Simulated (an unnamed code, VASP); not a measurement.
**Two plane-wave programs on Ga4P4CO**

```
CELL_PARAMETERS angstrom
7.76242 0.00000 0.00000
-3.88121 6.72245 0.00000
0.00000 0.00000 18.39681
ATOMIC_POSITIONS crystal
Ga 0.16667 0.33333 0.23900
Ga 0.16667 0.83333 0.23900
Ga 0.66667 0.33333 0.23900
Ga 0.66667 0.83333 0.23900
P 0.33333 0.16667 0.21743
P 0.33333 0.66667 0.21743
P 0.83333 0.16667 0.21743
P 0.83333 0.66667 0.21743
C 0.42990 0.57010 0.33467
O 0.57010 0.42990 0.33467
```

Alike in both runs: task single point; functional PBE; dispersion D3(BJ); k mesh 6 × 6 × 1; occupations gaussian, width 0.05 eV; no spin polarisation.

```csv
,VASP,unnamed code
version,VASP 6.6.1,unnamed code
potentials or method,"VASP PAW PBE potentials, release 64 (Ga_d, P, C, O), cutoff 520 eV","scalar-relativistic, plane waves, PAW"
valence electrons in the cell,82,82
```

|  | VASP | unnamed code | unnamed code less VASP |
| --- | --- | --- | --- |
| gap on the k mesh at the Fermi level (eV) | 0.05 | 0.05 | +0.001 |
| least direct gap on the mesh (eV) | 0.06 | 0.06 | +0.002 |
| rms of the force components (eV/Å) | 1.167 | 1.169 | +0.0019 |

Atom by atom the forces differ by 0.008 eV/Å (rms over components).

Run times:

- unnamed code: 78 s of wall time on 1 thread of an Arm Neoverse V1, started by `dft run input.yaml --threads 1 --pin off --max-ram 3072MiB --backend cpu --events-out ev --progress --plain --runs-dir out`.

Each time is that of a single run on a shared host, so it is rough. A time includes anything else that the run computed. The unnamed code was a development build.
